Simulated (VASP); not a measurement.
Runs of VASP 6.6.1 on Fe. It takes space group Fmmm (No. 69, orthorhombic). Conventional cell: a = 2.997 Å, b = 3.883 Å, c = 3.930 Å, α = 90.00°, β = 90.00°, γ = 90.00°. Fe (site symmetry mmm) has 14 Fe at 2.45 to 3.00 Å within 3.2 Å. 

```tsv
task	level	potentials or basis	spin	fixed moment (μB)	k mesh	cutoff (eV)	smearing	grid for exact exchange (PRECFOCK)	share of exact exchange	screening parameter	second try	gap on the mesh (eV)	pressure (GPa)	moment (μB)
single point	PBEsol	VASP PAW PBE potentials, release 64 (Fe)	collinear, zero start	0.0	11 × 11 × 11	520	fermi-dirac 0.05 eV	-	-	-	-	-	-29.0	0.00
vibrations by perturbation theory	PBEsol	VASP PAW PBE potentials, release 64 (Fe)	collinear, ferromagnetic start	-	12 × 12 × 12	600	fermi-dirac 0.05 eV	-	-	-	-	-	-	2.24
single point	PBE	VASP PAW PBE potentials, release 64 (Fe_sv)	collinear, ferromagnetic start	-	13 × 13 × 13	690	gaussian 0.014 eV	-	-	-	-	none	(a)	2.17
single point	PBEsol-based screened hybrid with 25 % exact exchange	VASP PAW PBE potentials, release 64 (Fe_sv)	collinear, ferromagnetic start	-	7 × 7 × 7	510	fermi-dirac 0.05 eV	Normal	0.25	0.207 1/Å	-	none	6.5	2.87
single point	r2SCAN50	VASP PAW PBE potentials, release 64 (Fe)	collinear, ferromagnetic start	-	7 × 7 × 7	500	fermi-dirac 0.05 eV	Normal	0.5	-	timeout	none	(b)	(c)
```

Alike in all rows: cell as given.

**Question.** Fill in the values left out.

**Answer.** (a) -2.9; (b) 23.7; (c) 2.95.

Caveats: some runs use coarse meshes; the PAW data sets were made with another functional, which shifts forces and pressure a little (at least some runs); the stress differs along the axes, from -38 to -14 GPa (at least some runs); the total moment is fixed, so each spin has its own Fermi level (at least some runs); the cell stands under pressure or tension, which shifts response properties (at least some runs); some modes are imaginary (at least some runs); the stress differs along the axes, from -8 to 0 GPa (at least some runs).

A gap of «none» marks levels without a gap at the run's occupations.

The runs don't all hold the same shells in valence.

Cost: 5 timed runs behind this took 29 s to 3.1 h of wall time each (median 10 min), on 1 to 8 MPI ranks of various AMD EPYC and Intel Xeon processors. For example: PBEsol single point, 29 s on one MPI rank; PBE single point, 2.8 min on one MPI rank; PBEsol phonon run, 10 min on one MPI rank; r2SCAN50 single point, 16 min on 8 MPI ranks. Launch command of the longest: `mpirun -np 1 vasp_std > vasp.out`. This isn't a like-for-like benchmark. The hosts were shared, so the times are rough.
